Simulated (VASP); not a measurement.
# Ti3HS3 (R3m) in VASP: single point with PBE+D3(BJ)

Aim: the single point of Ti3HS3 with PBE+D3(BJ).

All numbers are computed with VASP 6.6.1; they aren't measurements. Logs are shortened: lines on timing, memory, paths and dates and some standing lists are left out, and cuts for length are marked.

## (1) The cell of the first run

The structure is trigonal, space group R3m (No. 160). Conventional cell: a = 3.390 Å, b = 3.390 Å, c = 26.373 Å, α = 90.00°, β = 90.00°, γ = 120.00°. Within 3.2 Å of Ti (site symmetry 3m) lie 3 H at 2.44 Å and 6 S at 2.46 Å and 2 Ti at 3.11 Å. Ti (site symmetry 3m) has 6 S at 2.34 to 2.54 Å and 3 H at 2.56 Å and 10 Ti at 3.11 to 3.39 Å within 3.4 Å. Ti (site symmetry 3m) has 6 S at 2.34 to 2.54 Å and 10 Ti at 3.11 to 3.39 Å within 3.4 Å. S (site symmetry 3m) has 6 Ti at 2.34 Å and 1 H at 2.93 Å within 3.1 Å. Within 3.6 Å of S (site symmetry 3m) lie 6 Ti at 2.46 to 2.54 Å and 1 H at 2.96 Å and 12 S at 3.39 to 3.57 Å. Within 2.6 Å of S (site symmetry 3m) lie 3 H at 1.96 Å and 6 Ti at 2.46 to 2.54 Å. H (site symmetry 3m) has 3 S at 1.96 Å and 6 Ti at 2.44 to 2.56 Å within 2.6 Å.

## (2) Single point, PBE+D3(BJ), collinear spin

Contents of INCAR:

```
ALGO = Normal
EDIFF = 1E-6
ENCUT = 520
GGA = PE
ISIF = 2
ISMEAR = 0
ISPIN = 2
IVDW = 12
LASPH = T
LCHARG = T
LELF = T
LMAXMIX = 4
LORBIT = 11
LREAL = F
LVHAR = T
LWAVE = F
MAGMOM = 1 1 1 0 0 0 0
NBANDS = 40
NELM = 150
PREC = Accurate
SIGMA = 0.1
```

Contents of KPOINTS:

```
k-points
0
Gamma
  6 6 6
```

Contents of POSCAR:

```
Ti3HS3
1.0
    1.6951029694      0.9786681557      8.7911473811
   -1.6951029694      0.9786681557      8.7911473811
    0.0000000000     -1.9573363113      8.7911473811
Ti S H
3 3 1
Direct
    0.5000000000      0.5000000000      0.5000000000
    0.3820432790      0.3820432790      0.3820432790
    0.6179567210      0.6179567210      0.6179567210
    0.0000000000      0.0000000000      0.0000000000
    0.2233561171      0.2233561171      0.2233561171
    0.7766438829      0.7766438829      0.7766438829
    0.1111111111      0.1111111111      0.1111111111
```

Potentials or basis: VASP PAW PBE potentials, release 64 (Ti_sv, S, H).

Launch:

```bash
> cat potpaw_PBE.64/Ti_sv/POTCAR potpaw_PBE.64/S/POTCAR potpaw_PBE.64/H/POTCAR > POTCAR
> mpirun -np 1 vasp_std > vasp.out
```

OUTCAR:

```text
EDIFF = 1E-6
   ENCUT = 520
   GGA = PE
   ISIF = 2
   ISMEAR = 0
   ISPIN = 2
   IVDW = 12
   LASPH = T
   LORBIT = 11
   LREAL = F
   NELM = 150
   PREC = Accurate
 IVDW          = 12

 ion  position               nearest neighbor table
   1  0.500  0.500  0.500-   5 2.46   6 2.46   5 2.46   5 2.46   6 2.46   6 2.46
   2  0.382  0.382  0.382-   4 2.34   4 2.34   4 2.34   6 2.54   6 2.54   6 2.54
   3  0.618  0.618  0.618-   4 2.34   4 2.34   4 2.34   5 2.54   5 2.54   5 2.54
   4  0.000  0.000  0.000-   3 2.34   2 2.34   3 2.34   3 2.34   2 2.34   2 2.34
   5  0.223  0.223  0.223-   1 2.46   1 2.46   1 2.46   3 2.54   3 2.54   3 2.54
   6  0.777  0.777  0.777-   1 2.46   1 2.46   1 2.46   2 2.54   2 2.54   2 2.54
   7  0.111  0.111  0.111-

  LATTYP: Found a trigonal (rhomboedric) cell.
 ALAT       =     9.0064109229
 COS(alpha) =     0.9291534594

  Lattice vectors:

 A1 = (   1.6951029694,   0.9786681557,   8.7911473811)
 A2 = (  -1.6951029694,   0.9786681557,   8.7911473811)
 A3 = (   0.0000000000,  -1.9573363113,   8.7911473811)

Analysis of symmetry for initial positions (statically):
=====================================================================
 Subroutine PRICEL returns:
 Original cell was already a primitive cell.

 Routine SETGRP: Setting up the symmetry group for a
 trigonal (rhombohedral) supercell.

 Subroutine GETGRP returns: Found  6 space group operations
 (whereof  6 operations were pure point group operations)
 out of a pool of 12 trial point group operations.

The static configuration has the point symmetry C_3v.

Analysis of symmetry for dynamics (positions and initial velocities):
=====================================================================
 Subroutine PRICEL returns:
 Original cell was already a primitive cell.

 Routine SETGRP: Setting up the symmetry group for a
 trigonal (rhombohedral) supercell.

 Subroutine GETGRP returns: Found  6 space group operations
 (whereof  6 operations were pure point group operations)
 out of a pool of 12 trial point group operations.

The dynamic configuration has the point symmetry C_3v.

Analysis of structural, dynamic, and magnetic symmetry:
=====================================================================
 Subroutine PRICEL returns:
 Original cell was already a primitive cell.

 Routine SETGRP: Setting up the symmetry group for a
 trigonal (rhombohedral) supercell.

 Subroutine GETGRP returns: Found  6 space group operations
 (whereof  6 operations were pure point group operations)
 out of a pool of 12 trial point group operations.

The overall configuration has the point symmetry C_3v.

 Subroutine INISYM returns: Found  6 space group operations
 (whereof  6 operations are pure point group operations),
 and found     1 'primitive' translations

----------------------------------------------------------------------------------------

                                     Primitive cell

  volume of cell :      87.5041

  direct lattice vectors                    reciprocal lattice vectors
     1.695102969  0.978668156  8.791147381     0.294967332  0.170299468  0.037916932
    -1.695102969  0.978668156  8.791147381    -0.294967332  0.170299468  0.037916932
     0.000000000 -1.957336311  8.791147381     0.000000000 -0.340598937  0.037916932

  length of vectors
     9.006410923  9.006410923  9.006410923     0.342702976  0.342702976  0.342702976

  position of ions in fractional coordinates (direct lattice)
     0.500000000  0.500000000  0.500000000
     0.382043279  0.382043279  0.382043279
     0.617956721  0.617956721  0.617956721
     0.000000000  0.000000000  0.000000000
     0.223356117  0.223356117  0.223356117
     0.776643883  0.776643883  0.776643883
     0.111111111  0.111111111  0.111111111

  ion indices of the primitive-cell ions
   primitive index   ion index
                 1           1
                 2           2
                 3           3
                 4           4
                 5           5
                 6           6
                 7           7

----------------------------------------------------------------------------------------

 KPOINTS: k-points

Automatic generation of k-mesh.
 Grid dimensions read from file:
 generate k-points for:    6    6    6

 Generating k-lattice:

  Cartesian coordinates                     Fractional coordinates (reciprocal lattice)
     0.049161222  0.028383245  0.006319489     0.166666667 -0.000000000  0.000000000
    -0.049161222  0.028383245  0.006319489    -0.000000000  0.166666667  0.000000000
     0.000000000 -0.056766489  0.006319489     0.000000000  0.000000000  0.166666667

  Length of vectors
     0.057117163  0.057117163  0.057117163

  Shift w.r.t. Gamma in fractional coordinates (k-lattice)
     0.000000000  0.000000000  0.000000000

 Subroutine IBZKPT returns following result:
 ===========================================

 Found     32 irreducible k-points:

 Following reciprocal coordinates:
            Coordinates               Weight
  0.000000  0.000000  0.000000      1.000000
  0.166667 -0.000000 -0.000000      6.000000
  0.333333  0.000000 -0.000000      6.000000
  0.500000  0.000000  0.000000      3.000000
  0.166667  0.166667 -0.000000      6.000000
  0.333333  0.166667  0.000000     12.000000
[... 16 lines left out ...]
  0.500000  0.500000  0.166667      6.000000
 -0.333333  0.500000  0.166667     12.000000
 [... further k-points ...]
   k-points           NKPTS =     32   k-points in BZ     NKDIM =     32   number of bands    NBANDS=     40
   number of dos      NEDOS =    301   number of ions     NIONS =      7
   total plane-waves  NPLWV = 343000
   dimension x,y,z NGX =    70 NGY =   70 NGZ =   70
   dimension x,y,z NGXF=   140 NGYF=  140 NGZF=  140
   ions per type =               3   3   1
   NGX,Y,Z   is equivalent  to a cutoff of  12.92, 12.92, 12.92 a.u.
   NGXF,Y,Z  is equivalent  to a cutoff of  25.84, 25.84, 25.84 a.u.
 SYSTEM =  unknown system
   PREC   = accura    normal or accurate (medium, high low for compatibility)
   ISTART =      0    job   : 0-new  1-cont  2-samecut
   ICHARG =      2    charge: 1-file 2-atom 10-const
   ISPIN  =      2    spin polarized calculation?
   LNONCOLLINEAR =      F non collinear calculations
   LSORBIT =      F    spin-orbit coupling
   LASPH  =      T    aspherical Exc in radial PAW
   ENCUT  =  520.0 eV  38.22 Ry    6.18 a.u.  16.75 16.75 16.75*2*pi/ulx,y,z
   NELM   =    150;   NELMIN=  2; NELMDL= -5     # of ELM steps
   EDIFF  = 0.1E-05   stopping-criterion for ELM
   LREAL  =      F    real-space projection
   EDIFFG = 0.1E-04   stopping-criterion for IOM
   NSW    =      0    number of steps for IOM
   IBRION =     -1    ionic relax: 0-MD 1-quasi-New 2-CG
   NFREE  =      0    steps in history (QN), initial steepest desc. (CG)
   ISIF   =      2    stress and relaxation
   ISYM   =      2    0-nonsym 1-usesym 2-fastsym
   POTIM  = 0.5000    time-step for ionic-motion
   TEBEG  =    0.0;   TEEND  =   0.0 temperature during run
   PSTRESS=    0.0 pullay stress
   NELECT =      55.0000    total number of electrons
   NUPDOWN=      -1.0000    fix difference up-down
   EMIN   =  10.00;   EMAX   =-10.00  energy-range for DOS
   EFERMI =   0.00;   METHOD = LEGACY
   ISMEAR =     0;   SIGMA  =   0.10  broadening in eV -4-tet -1-fermi 0-gaus
   EFERMI_NEDOS =   21; number of points for ismear=-14 and -15
   IALGO  =     38    algorithm
   IMIX   =      4    mixing-type and parameters
     AMIX     =   0.40;   BMIX     =  1.00
     AMIX_MAG =   1.60;   BMIX_MAG =  1.00
  volume/ion in A,a.u.               =      12.50        84.36
  Fermi-wavevector in a.u.,A,eV,Ry     =   1.402339  2.650036 26.756592  1.966554
  Thomas-Fermi vector in A             =   2.525110
   LORBIT       =     11    0 simple, 1 ext, 2 COOP (PROOUT), +10 PAW based schemes
   GGA     = PE    functional components
   LHFCALC =     F    Hartree Fock is set to
   AEXX    =    0.0000 exact exchange contribution
   IVDW    =    12    specifies the selected vdW correction
   LEPSILON=     F    determine dielectric tensor
   LRPA    =     F    only Hartree local field effects (RPA)
 spin polarized calculation
 Gauss-broadening in eV      SIGMA  =   0.10
  energy-cutoff  :      520.00
  volume of cell :       87.50
 maximum number of plane-waves:      2396
 NGX is ok and might be reduce to    70
   NGX = 33   NGY = 33   NGZ = 33

 number of electron      55.0000001 magnetization       0.0009515

 Free energy of the ion-electron system (eV)
  ---------------------------------------------------
  ext. energy  EPLUGINS =         0.00000000
  ---------------------------------------------------
  free energy    TOTEN  =       -44.75544031 eV

  energy without entropy =      -44.72016859  energy(sigma->0) =      -44.73780445

 E-fermi :  10.9446     XC(G=0): -11.9375

 val. band max:       10.9439487627   @ k =   0.3333   0.3333   0.3333
 cond. band min:      10.9453632005   @ k =  -0.3333   0.1667   0.0000
 fundamental gap:      0.0014144378
 Fermi energy:        10.9445921076

 spin component 1

 k-point     1 :       0.0000    0.0000    0.0000
  band No.  band energies     occupation
      1     -46.6021      1.00000
      2     -46.5514      1.00000
      3     -46.5410      1.00000
      4     -23.0320      1.00000
      5     -22.9458      1.00000
      6     -22.8696      1.00000
[... 31 lines left out ...]
     38      13.5518      0.00000
     39      14.5351      0.00000

 k-point     2 :       0.1667   -0.0000   -0.0000
  band No.  band energies     occupation
      1     -46.5979      1.00000
      2     -46.5481      1.00000
      3     -46.5376      1.00000
      4     -23.0217      1.00000
      5     -22.9454      1.00000
      6     -22.9026      1.00000
[... 913 lines left out ...]
     38      13.7599      0.00000
     39      14.0367      0.00000

 k-point    24 :      -0.3333    0.5000    0.1667
  band No.  band energies     occupation
      1     -46.5853      1.00000
      2     -46.5388      1.00000
      3     -46.5269      1.00000
      4     -23.0349      1.00000
      5     -23.0050      1.00000
      6     -22.9565      1.00000
[... 31 lines left out ...]
     38      13.7893      0.00000
     39      14.2457      0.00000

 [... further k-points ...]

 spin component 2

 k-point     1 :       0.0000    0.0000    0.0000
  band No.  band energies     occupation
      1     -46.6019      1.00000
      2     -46.5512      1.00000
      3     -46.5408      1.00000
      4     -23.0318      1.00000
      5     -22.9456      1.00000
      6     -22.8694      1.00000
[... 31 lines left out ...]
     38      13.5520      0.00000
     39      14.5353      0.00000

 k-point     2 :       0.1667   -0.0000   -0.0000
  band No.  band energies     occupation
      1     -46.5978      1.00000
      2     -46.5479      1.00000
      3     -46.5374      1.00000
      4     -23.0215      1.00000
      5     -22.9452      1.00000
      6     -22.9024      1.00000
[... 913 lines left out ...]
     38      13.7601      0.00000
     39      14.0368      0.00000

 k-point    24 :      -0.3333    0.5000    0.1667
  band No.  band energies     occupation
      1     -46.5851      1.00000
      2     -46.5386      1.00000
      3     -46.5267      1.00000
      4     -23.0347      1.00000
      5     -23.0048      1.00000
      6     -22.9563      1.00000
[... 31 lines left out ...]
     38      13.7895      0.00000
     39      14.2458      0.00000

 [... further k-points ...]

 [bands above 39 left out]

------------------------ aborting loop because EDIFF is reached ----------------------------------------

 Edisp (eV)   -3.56256

 E8    (eV) :    -1.4916

  FORCE on cell =-STRESS in cart. coord.  units (eV):
  Direction    XX          YY          ZZ          XY          YZ          ZX
  --------------------------------------------------------------------------------------
  -------------------------------------------------------------------------------------
  Total       2.26243     2.26243     1.34470     0.00000     0.00000     0.00000
  in kB      41.42452    41.42452    24.62119     0.00000     0.00000     0.00000
  external pressure =       35.82 kB  Pullay stress =        0.00 kB

 VOLUME and BASIS-vectors are now :
 -----------------------------------------------------------------------------
  energy-cutoff  :      520.00
  volume of cell :       87.50
      direct lattice vectors                 reciprocal lattice vectors
     1.695102969  0.978668156  8.791147381     0.294967332  0.170299468  0.037916932
    -1.695102969  0.978668156  8.791147381    -0.294967332  0.170299468  0.037916932
     0.000000000 -1.957336311  8.791147381     0.000000000 -0.340598937  0.037916932

 POSITION                                       TOTAL-FORCE (eV/Angst)
 -----------------------------------------------------------------------------------
      0.00000      0.00000     13.18672         0.000000     -0.000000     -0.520333
      0.00000      0.00000     10.07580         0.000000      0.000000      0.454311
      0.00000      0.00000     16.29765         0.000000     -0.000000     -0.347076
      0.00000      0.00000      0.00000         0.000000     -0.000000     -0.127852
      0.00000      0.00000      5.89067         0.000000      0.000000      0.311494
      0.00000      0.00000     20.48277         0.000000     -0.000000     -0.416435
      0.00000      0.00000      2.93038         0.000000      0.000000      0.645891
 -----------------------------------------------------------------------------------
    total drift:                               -0.000000      0.000000     -0.000051

  FREE ENERGIE OF THE ION-ELECTRON SYSTEM (eV)
  ---------------------------------------------------
  free  energy   TOTEN  =       -48.3180005348 eV

  energy  without entropy=      -48.2827288158  energy(sigma->0) =      -48.30036468

 total charge

# of ion       s       p       d       tot
------------------------------------------
    1        2.149   6.130   2.055  10.334
    2        2.152   6.137   2.121  10.411
    3        2.151   6.140   2.101  10.392
    4        1.315   2.530   0.000   3.846
    5        1.315   2.459   0.000   3.774
    6        1.343   2.379   0.000   3.722
    7        0.431   0.026   0.000   0.457
--------------------------------------------------
tot         10.856  25.801   6.277  42.935

 magnetization (x)

# of ion       s       p       d       tot
------------------------------------------
    1        0.000   0.000   0.000   0.000
    2        0.000  -0.000   0.000   0.000
    3        0.000   0.000   0.000   0.000
    4       -0.000  -0.000   0.000  -0.000
    5       -0.000  -0.000   0.000  -0.000
    6        0.000  -0.000   0.000  -0.000
    7        0.000   0.000   0.000   0.000
--------------------------------------------------
tot          0.000  -0.000   0.000   0.000
```

Wall time 25 min (1 thread of Intel Xeon Platinum 8375C at 2.90GHz (Ice Lake), shared host); peak memory 0.98 GiB.

What came out:

* Free energy: -48.3180 eV
* Pressure: 3.6 GPa
* Largest force: 0.646 eV/Å
* Net moment: 0.00 μB per cell
* Valence electrons inside the program's atomic spheres: Ti 10.33, 10.41, 10.39; S 3.85, 3.77, 3.72; H 0.46
* Dispersion energy per atom: -0.509 eV

Forces in eV/Å, atoms in the order of the input:
```
Ti   0.000  0.000 -0.520
Ti   0.000  0.000  0.454
Ti   0.000  0.000 -0.347
S    0.000  0.000 -0.128
S    0.000  0.000  0.311
S    0.000  0.000 -0.416
H    0.000  0.000  0.646
```

Caveat: the cell stands under pressure.
